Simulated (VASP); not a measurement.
# MgS (Fm-3m) in VASP: G0W0 quasiparticle levels with PBE

Aim: the G0W0 quasiparticle levels of MgS with PBE.

Everything below comes from runs of VASP 6.6.1. Logs are shortened: lines on timing, memory, paths and dates and some standing lists are left out, and cuts for length are marked.

## Step 1: The cell of the first run

It takes space group Fm-3m (No. 225, cubic). The conventional cell has a = 5.203 Å, b = 5.203 Å, c = 5.203 Å, α = 90.00°, β = 90.00°, γ = 90.00°. Mg (site symmetry m-3m) has 6 S at 2.60 Å within 3.4 Å. Within 3.4 Å of S (site symmetry m-3m) lie 6 Mg at 2.60 Å.

## Step 2: G0W0 quasiparticle levels, PBE

POSCAR

```
MgS
1.0
    0.0000000000      2.6015176528      2.6015176528
    2.6015176528      0.0000000000      2.6015176528
    2.6015176528      2.6015176528      0.0000000000
Mg S
1 1
Direct
    0.0000000000      0.0000000000      0.0000000000
    0.5000000000      0.5000000000      0.5000000000
```

INCAR.step1

```
SYSTEM = MgS
PREC     = Accurate       ! precision mode
ENCUT    = 500            ! plane-wave cutoff, eV
EDIFF    = 1E-8           ! SCF threshold, eV
ISMEAR   = 0              ! smearing method
SIGMA    = 0.01           ! smearing width, eV
LREAL    = .False.        ! projectors in reciprocal space
LASPH    = .True.         ! aspherical terms in the spheres
NELM     = 80             ! most SCF steps
ALGO     = Normal         ! electronic algorithm
LWAVE    = .True.         ! write WAVECAR
LCHARG   = .False.        ! write CHGCAR
GGA      = PE             ! functional
```

INCAR.step2

```
SYSTEM = MgS
PREC     = Accurate       ! precision mode
ENCUT    = 500            ! plane-wave cutoff, eV
EDIFF    = 1E-8           ! SCF threshold, eV
ISMEAR   = 0              ! smearing method
SIGMA    = 0.01           ! smearing width, eV
LREAL    = .False.        ! projectors in reciprocal space
LASPH    = .True.         ! aspherical terms in the spheres
NELM     = 1              ! most SCF steps
ALGO     = Exact          ! electronic algorithm
LWAVE    = .True.         ! write WAVECAR
LCHARG   = .False.        ! write CHGCAR
GGA      = PE             ! functional
NBANDS   = 61             ! bands
LOPTICS  = .True.         ! frequency-dependent dielectric function
ISTART   = 1
```

INCAR.step3

```
SYSTEM = MgS
PREC     = Accurate       ! precision mode
ENCUT    = 500            ! plane-wave cutoff, eV
EDIFF    = 1E-8           ! SCF threshold, eV
ISMEAR   = 0              ! smearing method
SIGMA    = 0.01           ! smearing width, eV
LREAL    = .False.        ! projectors in reciprocal space
LASPH    = .True.         ! aspherical terms in the spheres
ALGO     = EVGW0          ! electronic algorithm
LWAVE    = .False.        ! write WAVECAR
LCHARG   = .False.        ! write CHGCAR
GGA      = PE             ! functional
NELMGW   = 1            
NBANDS   = 61             ! bands
ENCUTGW  = 80.0           ! cutoff of the response function
NOMEGA   = 96             ! frequency points
PRECFOCK = Fast         
ISTART   = 1            
NBANDSGW = 12           
OMEGAMAX = 20
```

KPOINTS

```
regular mesh
0
Gamma
  8 8 8
  0 0 0
```

Potentials or basis: VASP PAW PBE potentials, release 64 (Mg_GW, S_GW).

Run with:

```console
$ cat potpaw_PBE.64/Mg_GW/POTCAR potpaw_PBE.64/S_GW/POTCAR > POTCAR
$ cp INCAR.step1 INCAR
$ mpirun -np 1 vasp_std > vasp.out
$ cp INCAR.step2 INCAR
$ mpirun -np 1 vasp_std > vasp.out
$ cp INCAR.step3 INCAR
$ mpirun -np 1 vasp_std > vasp.out
```

OUTCAR:

```text
SYSTEM = MgS
   PREC = Accurate
   ENCUT = 500
   EDIFF = 1E-8
   ISMEAR = 0
   LREAL = .False.
   LASPH = .True.
   GGA = PE
   NELMGW = 1
   ENCUTGW = 80.0
   PRECFOCK = Fast
   ISTART = 1

 ion  position               nearest neighbor table
   1  0.000  0.000  0.000-
   2  0.500  0.500  0.500-

  LATTYP: Found a face centered cubic cell.
 ALAT       =     5.2030353056

  Lattice vectors:

 A1 = (   0.0000000000,   2.6015176528,   2.6015176528)
 A2 = (   2.6015176528,   0.0000000000,   2.6015176528)
 A3 = (   2.6015176528,   2.6015176528,   0.0000000000)

Analysis of symmetry for initial positions (statically):
=====================================================================
 Subroutine PRICEL returns:
 Original cell was already a primitive cell.

 Routine SETGRP: Setting up the symmetry group for a
 face centered cubic supercell.

 Subroutine GETGRP returns: Found 48 space group operations
 (whereof 48 operations were pure point group operations)
 out of a pool of 48 trial point group operations.

The static configuration has the point symmetry O_h .

Analysis of symmetry for dynamics (positions and initial velocities):
=====================================================================
 Subroutine PRICEL returns:
 Original cell was already a primitive cell.

 Routine SETGRP: Setting up the symmetry group for a
 face centered cubic supercell.

 Subroutine GETGRP returns: Found 48 space group operations
 (whereof 48 operations were pure point group operations)
 out of a pool of 48 trial point group operations.

The dynamic configuration has the point symmetry O_h .

 Subroutine INISYM returns: Found 48 space group operations
 (whereof 48 operations are pure point group operations),
 and found     1 'primitive' translations

----------------------------------------------------------------------------------------

                                     Primitive cell

  volume of cell :      35.2136

  direct lattice vectors                    reciprocal lattice vectors
     0.000000000  2.601517653  2.601517653    -0.192195505  0.192195505  0.192195505
     2.601517653  0.000000000  2.601517653     0.192195505 -0.192195505  0.192195505
     2.601517653  2.601517653  0.000000000     0.192195505  0.192195505 -0.192195505

  length of vectors
     3.679101547  3.679101547  3.679101547     0.332892380  0.332892380  0.332892380

  position of ions in fractional coordinates (direct lattice)
     0.000000000  0.000000000  0.000000000
     0.500000000  0.500000000  0.500000000

  ion indices of the primitive-cell ions
   primitive index   ion index
                 1           1
                 2           2

----------------------------------------------------------------------------------------

 KPOINTS: regular mesh

Automatic generation of k-mesh.
 Grid dimensions read from file:
 generate k-points for:    8    8    8

 Generating k-lattice:

  Cartesian coordinates                     Fractional coordinates (reciprocal lattice)
    -0.024024438  0.024024438  0.024024438     0.125000000  0.000000000  0.000000000
     0.024024438 -0.024024438  0.024024438     0.000000000  0.125000000  0.000000000
     0.024024438  0.024024438 -0.024024438     0.000000000  0.000000000  0.125000000

  Length of vectors
     0.041611548  0.041611548  0.041611548

  Shift w.r.t. Gamma in fractional coordinates (k-lattice)
     0.000000000  0.000000000  0.000000000

 Subroutine IBZKPT returns following result:
 ===========================================

 Found     29 irreducible k-points:

 Following reciprocal coordinates:
            Coordinates               Weight
  0.000000  0.000000  0.000000      1.000000
  0.125000  0.000000  0.000000      8.000000
  0.250000  0.000000  0.000000      8.000000
  0.375000  0.000000  0.000000      8.000000
  0.500000  0.000000  0.000000      4.000000
  0.125000  0.125000  0.000000      6.000000
[... 16 lines left out ...]
  0.500000  0.250000  0.125000     48.000000
 -0.375000  0.250000  0.125000     24.000000
 [... further k-points ...]
   k-points           NKPTS =     29   k-points in BZ     NKDIM =    512   number of bands    NBANDS=     61
   number of dos      NEDOS =    301   number of ions     NIONS =      2
   total plane-waves  NPLWV =  21952
   dimension x,y,z NGX =    28 NGY =   28 NGZ =   28
   dimension x,y,z NGXF=    56 NGYF=   56 NGZF=   56
   ions per type =               1   1
   NGX,Y,Z   is equivalent  to a cutoff of  12.65, 12.65, 12.65 a.u.
   NGXF,Y,Z  is equivalent  to a cutoff of  25.30, 25.30, 25.30 a.u.
 SYSTEM =  MgS
   PREC   = accura    normal or accurate (medium, high low for compatibility)
   ISTART =      1    job   : 0-new  1-cont  2-samecut
   ICHARG =      0    charge: 1-file 2-atom 10-const
   ISPIN  =      1    spin polarized calculation?
   LNONCOLLINEAR =      F non collinear calculations
   LSORBIT =      F    spin-orbit coupling
   LASPH  =      T    aspherical Exc in radial PAW
   ENCUT  =  500.0 eV  36.75 Ry    6.06 a.u.   6.71  6.71  6.71*2*pi/ulx,y,z
   NELM   =     60;   NELMIN=  2; NELMDL=  0     # of ELM steps
   EDIFF  = 0.1E-07   stopping-criterion for ELM
   LREAL  =      F    real-space projection
   EDIFFG = 0.1E-06   stopping-criterion for IOM
   NSW    =      0    number of steps for IOM
   IBRION =     -1    ionic relax: 0-MD 1-quasi-New 2-CG
   NFREE  =      0    steps in history (QN), initial steepest desc. (CG)
   ISIF   =      0    stress and relaxation
   ISYM   =      3    0-nonsym 1-usesym 2-fastsym
   POTIM  = 0.5000    time-step for ionic-motion
   TEBEG  =    0.0;   TEEND  =   0.0 temperature during run
   PSTRESS=    0.0 pullay stress
   NELECT =       8.0000    total number of electrons
   NUPDOWN=      -1.0000    fix difference up-down
   EMIN   =  10.00;   EMAX   =-10.00  energy-range for DOS
   EFERMI =   0.00;   METHOD = LEGACY
   ISMEAR =     0;   SIGMA  =   0.01  broadening in eV -4-tet -1-fermi 0-gaus
   EFERMI_NEDOS =   21; number of points for ismear=-14 and -15
   IALGO  =     38    algorithm
   IMIX   =      4    mixing-type and parameters
     AMIX     =   0.40;   BMIX     =  1.00
     AMIX_MAG =   1.60;   BMIX_MAG =  1.00
  volume/ion in A,a.u.               =      17.61       118.82
  Fermi-wavevector in a.u.,A,eV,Ry     =   0.998929  1.887703 13.576704  0.997860
  Thomas-Fermi vector in A             =   2.131186
   LORBIT       =      0    0 simple, 1 ext, 2 COOP (PROOUT), +10 PAW based schemes
   GGA     = PE    functional components
   LHFCALC =     T    Hartree Fock is set to
   PRECFOCK=fast      Normal, Fast or Accurate (Low or Medium for compatibility)
   ENCUT4O =  -1.0   cutoff for four orbital integrals eV
   NKREDX  =     1    reduce k-point grid by
   NKREDY  =     1    reduce k-point grid by
   NKREDZ  =     1    reduce k-point grid by
   AEXX    =    1.0000 exact exchange contribution
   HFSCREEN=    0.0000 screening length (either q_TF or 0.3 A-1)
   HFSCREENC=   0.0000 screening length for correlation (either q_TF or 0.3 A-1)
   ENCUTFOCK=  -1.0 apply spherical cutoff to Coloumb kernel
   IVDW    =     0    specifies the selected vdW correction
   LEPSILON=     F    determine dielectric tensor
   LRPA    =     F    only Hartree local field effects (RPA)
   LRPAFORCE           =     F    calculate RPA forces
   ENCUTGW             =  80.0    cutoff for response function in eV
   ENCUTGWSOFT         =  64.0    soft cutoff for Coulomb kernel in GW response function in eV
   ENCUTLF             =  -1.0    cutoff for local field effects
   NELMGW              =     1    number of iterations in solving QP/BSE equation
   NELMHF              =     1    number of iterations in the inner HF iteration
   NKREDLFX            =     1    NKREDLFY  =   1   NKREDLFZ  =   1
 non-spin polarized calculation
 Gauss-broadening in eV      SIGMA  =   0.01
  energy-cutoff  :      500.00
  volume of cell :       35.21
 maximum number of plane-waves:       911
  NGX = 16; NGY = 16; NGZ = 16
   NGX = 13   NGY = 13   NGZ = 13
 maximum number of plane-waves:        64
 NGX is ok and might be reduce to    14

 QP shifts <psi_nk| G(iteration)W_0 |psi_nk>: iteration 1
 for sc-GW calculations column KS-energies equals QP-energies in previous step
 and V_xc(KS)=  KS-energies - (<T + V_ion + V_H > + <T+V_H+V_ion>^1  + <V_x>^1)

 k-point   1 :       0.0000    0.0000    0.0000
  band No.  KS-energies  QP-energies   sigma(KS)   V_xc(KS)     V^pw_x(r,r')   Z            occupation Imag(sigma)

      1      -8.9304      -9.4761     -13.3773     -12.5976     -20.8571       0.6999       2.0000       1.4337
      2       3.7408       3.1084     -14.1145     -13.2977     -16.1278       0.7743       2.0000       0.0413
      3       3.7408       3.1084     -14.1145     -13.2977     -16.1278       0.7743       2.0000       0.0413
      4       3.7408       3.1084     -14.1145     -13.2977     -16.1278       0.7743       2.0000       0.0413
      5       7.4493       8.1732      -9.1110     -10.0115      -5.5596       0.8040       0.0000      -0.0488
      6      11.6600      12.3907      -8.4402      -9.3637      -4.2869       0.7913       0.0000      -0.0695
      7      11.6600      12.3907      -8.4402      -9.3637      -4.2869       0.7913       0.0000      -0.0695
      8      11.6600      12.3907      -8.4402      -9.3637      -4.2869       0.7913       0.0000      -0.0695
      9      14.0079      14.9725      -9.2153     -10.4746      -4.6003       0.7660       0.0000      -0.1270
     10      14.0079      14.9725      -9.2153     -10.4746      -4.6003       0.7660       0.0000      -0.1270
     11      16.2921      16.3456      -7.2073      -7.2792      -1.8402       0.7449       0.0000      -0.2616
     12      16.9243      17.4689      -7.7250      -8.4570      -2.0571       0.7441       0.0000      -0.3920

 k-point   2 :       0.1250    0.0000    0.0000
  band No.  KS-energies  QP-energies   sigma(KS)   V_xc(KS)     V^pw_x(r,r')   Z            occupation Imag(sigma)

      1      -8.7794      -9.3032     -13.4186     -12.6719     -20.8768       0.7014       2.0000       1.4054
      2       2.6928       1.9922     -13.3863     -12.4736     -15.5224       0.7676       2.0000       0.0476
      3       3.6397       2.9942     -14.0599     -13.2260     -16.0952       0.7741       2.0000       0.0419
      4       3.6397       2.9942     -14.0599     -13.2260     -16.0952       0.7741       2.0000       0.0419
      5       8.2506       8.9902      -9.4206     -10.3474      -5.8081       0.7980       0.0000      -0.0513
      6      11.3517      12.0523      -8.5926      -9.4792      -4.4515       0.7903       0.0000      -0.0701
      7      11.9054      12.6535      -8.5235      -9.4736      -4.3067       0.7875       0.0000      -0.0741
      8      11.9054      12.6535      -8.5235      -9.4736      -4.3067       0.7875       0.0000      -0.0741
      9      13.3931      14.2727      -8.8006      -9.9467      -4.2069       0.7675       0.0000      -0.1186
     10      13.3931      14.2727      -8.8006      -9.9467      -4.2069       0.7675       0.0000      -0.1186
     11      16.4207      16.8720      -7.5911      -8.1939      -2.0229       0.7487       0.0000      -0.3656
     12      17.7747      17.9632      -7.5812      -7.8295      -2.0212       0.7592       0.0000      -0.4189
[... 324 lines left out ...]
      1      -7.6301      -8.0016     -13.9568     -13.4261     -21.2153       0.7000       2.0000       1.1483
      2      -0.1712      -1.0825     -12.3049     -11.0575     -15.3539       0.7306       2.0000       0.0963
      3       1.7497       0.9099     -12.9675     -11.8602     -15.4074       0.7584       2.0000       0.0592
      4       2.7534       2.0141     -13.5263     -12.5628     -15.7272       0.7673       2.0000       0.0476
      5       9.3463      10.1338      -8.5825      -9.5751      -4.7385       0.7933       0.0000      -0.0608
      6      10.1190      10.8170      -8.7827      -9.6635      -4.8102       0.7924       0.0000      -0.0638
      7      11.5289      12.2885      -8.9166      -9.8906      -4.6424       0.7799       0.0000      -0.0795
      8      12.7019      13.5705      -9.2241     -10.3622      -4.6491       0.7633       0.0000      -0.1067
      9      15.3406      16.1377      -9.2075     -10.2676      -4.0640       0.7519       0.0000      -0.2183
     10      17.9324      18.6066      -8.3894      -9.2742      -2.7660       0.7620       0.0000      -0.4663
     11      18.6073      19.1594      -8.5379      -9.2658      -2.7666       0.7585       0.0000      -0.5224
     12      19.2442      20.0726      -9.6053     -10.7058      -3.7810       0.7528       0.0000      -0.5264

 k-point  24 :      -0.3750    0.2500    0.1250
  band No.  KS-energies  QP-energies   sigma(KS)   V_xc(KS)     V^pw_x(r,r')   Z            occupation Imag(sigma)

      1      -7.4288      -7.7758     -14.1063     -13.6109     -21.3286       0.7004       2.0000       1.1053
      2      -0.5637      -1.5041     -12.0783     -10.7791     -15.2550       0.7238       2.0000       0.1089
      3       1.6061       0.7595     -12.9282     -11.8090     -15.4066       0.7565       2.0000       0.0612
      4       2.5922       1.8388     -13.4320     -12.4475     -15.6653       0.7653       2.0000       0.0489
      5       9.2979      10.0895      -8.5547      -9.5509      -4.7354       0.7946       0.0000      -0.0602
      6       9.8381      10.5156      -8.7772      -9.6303      -4.8527       0.7941       0.0000      -0.0614
      7      12.1202      12.9782      -8.9777     -10.0915      -4.5677       0.7703       0.0000      -0.0923
      8      13.1312      13.9764      -9.6963     -10.8120      -5.0288       0.7576       0.0000      -0.1143
      9      15.9512      16.5980      -8.5852      -9.4382      -3.3416       0.7582       0.0000      -0.2625
     10      16.9917      17.6872      -8.4879      -9.4135      -2.8653       0.7515       0.0000      -0.4068
     11      19.1143      20.0421      -9.7701     -11.0013      -4.0167       0.7535       0.0000      -0.5033
     12      19.2631      19.7140      -8.2983      -8.8883      -2.5014       0.7641       0.0000      -0.5692

 [... further k-points ...]
```

It took 11 min on 1 thread of Intel Xeon Platinum 8488C (Sapphire Rapids), shared host; peak memory 0.89 GiB.

What came out:

```yaml
Quasiparticle_gap: 4.11 eV
Least_direct_quasiparticle_gap: 5.06 eV
Band_gap_of_the_starting_levels_on_the_mesh: 2.77 eV
Least_direct_gap_of_the_starting_levels_on_the_mesh: 3.71 eV
```

Caveat: bands, screening cutoff and mesh are small and nothing is extrapolated, so the quasiparticle values aren't converged.
